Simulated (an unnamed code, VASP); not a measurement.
Ti in VASP and in the unnamed code

The input POSCAR:

```
Ti
1.0
   -1.6410000000      1.6410000000      1.5999750000
    1.6410000000     -1.6410000000      1.5999750000
    1.6410000000      1.6410000000     -1.5999750000
Ti
1
Direct
    0.0000000000      0.0000000000      0.0000000000
```

The input INCAR.step1:

```
SYSTEM = Ti
PREC     = Accurate       ! precision mode
ENCUT    = 520            ! plane-wave cutoff, eV
ISMEAR   = 0              ! smearing method
SIGMA    = 0.15           ! smearing width, eV
LREAL    = .False.        ! projectors in reciprocal space
LASPH    = .True.         ! aspherical terms in the spheres
NELM     = 100            ! most SCF steps
NBANDS   = 12             ! bands
GGA      = PE             ! functional
ALGO     = Normal         ! electronic algorithm
EDIFF    = 1E-4           ! SCF threshold, eV
LWAVE    = .True.         ! write WAVECAR
LCHARG   = .False.        ! write CHGCAR
```

File INCAR.step2:

```
SYSTEM = Ti
PREC     = Accurate       ! precision mode
ENCUT    = 520            ! plane-wave cutoff, eV
EDIFF    = 1E-6           ! SCF threshold, eV
ISMEAR   = 0              ! smearing method
SIGMA    = 0.15           ! smearing width, eV
LREAL    = .False.        ! projectors in reciprocal space
LASPH    = .True.         ! aspherical terms in the spheres
NELM     = 100            ! most SCF steps
ALGO     = Normal         ! electronic algorithm
ISIF     = 2              ! what is computed and relaxed
LWAVE    = .False.        ! write WAVECAR
LCHARG   = .False.        ! write CHGCAR
METAGGA  = R2SCAN         ! meta-GGA
LMIXTAU  = .True.       
NBANDS   = 12             ! bands
ISTART   = 1
```

KPOINTS

```
regular mesh
0
Gamma
  20 20 20
  0 0 0
```

Input for the unnamed code:

```yaml
crystal:
  lattice:
    - [-1.641, 1.641, 1.599975]
    - [1.641, -1.641, 1.599975]
    - [1.641, 1.641, -1.599975]
  atoms:
    - { symbol: Ti, position: [0.0, 0.0, 0.0] }
basis:
  ecutwfc: 500
kpoints:
  mp_grid: { grid: [20, 20, 20] }
hamiltonian:
  xc: r2scan
scf:
  occupations: { method: gaussian, width: 0.15 }
output:
  forces: true
  stress: true
  eigenvalues: true
```

Change from the starting cell: strain +0.000 along x and y, -0.025 along z, atoms carried along.

Alike in both runs: task single point; functional r2SCAN; k mesh 20 × 20 × 20; occupations gaussian, width 0.15 eV; no spin polarisation.

```csv
,VASP,unnamed code
version,VASP 6.6.1,unnamed code
potentials or method,"VASP PAW PBE potentials, release 64 (Ti_sv)","scalar-relativistic, plane waves, PAW"
plane-wave cutoff (eV),520,500
valence electrons in the cell,12,12
```

|  | VASP | unnamed code | unnamed code less VASP |
| --- | --- | --- | --- |
| gap on the k mesh at the Fermi level (eV) | none | none | - |
| pressure (GPa) | 0.2 | -0.1 | -0.30 |
| traceless stress, the component that is largest in VASP (GPa) | -0.71 | -0.71 | +0.008 |

VASP's potentials were made for PBE, not for r2SCAN. A gap of «none» marks a metal or a gap that the smearing closes.

Run times:

|  | VASP | unnamed code |
| --- | --- | --- |
| wall time | not given | 31 s |
| run on | 1 core | 1 thread |
| processor | AMD EPYC 9R45 (Zen 5) | Intel Xeon at 2.5 GHz (Skylake/Cascade Lake) |
| launch command | `mpirun -np 1 vasp_std > vasp.out` | `dft run input.yaml --threads 1 --pin off --max-ram 2560MiB --backend cpu --events-out ev --progress --plain --runs-dir out` |

Each run was timed once on a shared host, so it is rough. A time includes anything else that the run computed. The unnamed code was a development build. These times show the scale of the cost.
